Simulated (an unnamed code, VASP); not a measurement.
# MgCd5Te6: VASP beside the unnamed code

```
CELL_PARAMETERS angstrom
4.32295 0.00000 0.00000
-2.16147 3.74378 0.00000
0.00000 0.00000 21.27975
ATOMIC_POSITIONS crystal
Mg 0.66667 0.33333 0.16679
Cd 0.33333 0.66667 0.00012
Cd 0.33333 0.66667 0.33345
Cd 0.33333 0.66667 0.66679
Cd 0.66667 0.33333 0.50012
Cd 0.66667 0.33333 0.83345
Te 0.33333 0.66667 0.12488
Te 0.33333 0.66667 0.45821
Te 0.33333 0.66667 0.79155
Te 0.66667 0.33333 0.29155
Te 0.66667 0.33333 0.62488
Te 0.66667 0.33333 0.95821
```

Alike in both runs: task relaxation of cell and atoms; functional PBE; k mesh 6 × 6 × 1; occupations gaussian, width 0.1 eV; no spin polarisation.

```csv
,VASP,unnamed code
version,VASP 6.6.1,unnamed code
potentials or method,"VASP PAW PBE potentials, release 64 (Mg, Cd, Te), cutoff 600 eV","scalar-relativistic, plane waves, PAW"
valence electrons in the cell,98,206
```

|  | VASP | unnamed code | unnamed code less VASP |
| --- | --- | --- | --- |
| gap on the k mesh at the Fermi level, each at its own relaxed structure (eV) | 0.79 | 0.80 | +0.004 |
| relaxed volume (Å³/atom) | 36.03 | 35.94 | -0.086 |
| relaxed cell length with the largest relative difference (Å) | 22.916 | 22.891 | -0.0255 |

VASP's potentials hold 98 valence electrons a cell and the unnamed code's 206, so a difference there can come from the potentials and not from the codes.

Spin-orbit coupling is off throughout. Noted on VASP's run: the volume moved by over 15 %.

Run times:

- unnamed code: 121 s of wall time on 1 thread of an Intel Xeon 6975P-C (Granite Rapids), started by `dft run input.yaml --threads 1 --pin off --max-ram 2560MiB --backend cpu --events-out ev --progress --plain --runs-dir out`.

Each run was timed once on a shared host, so it is rough. The unnamed code's time covers its whole relaxation, of 6 steps. The unnamed code was a development build.
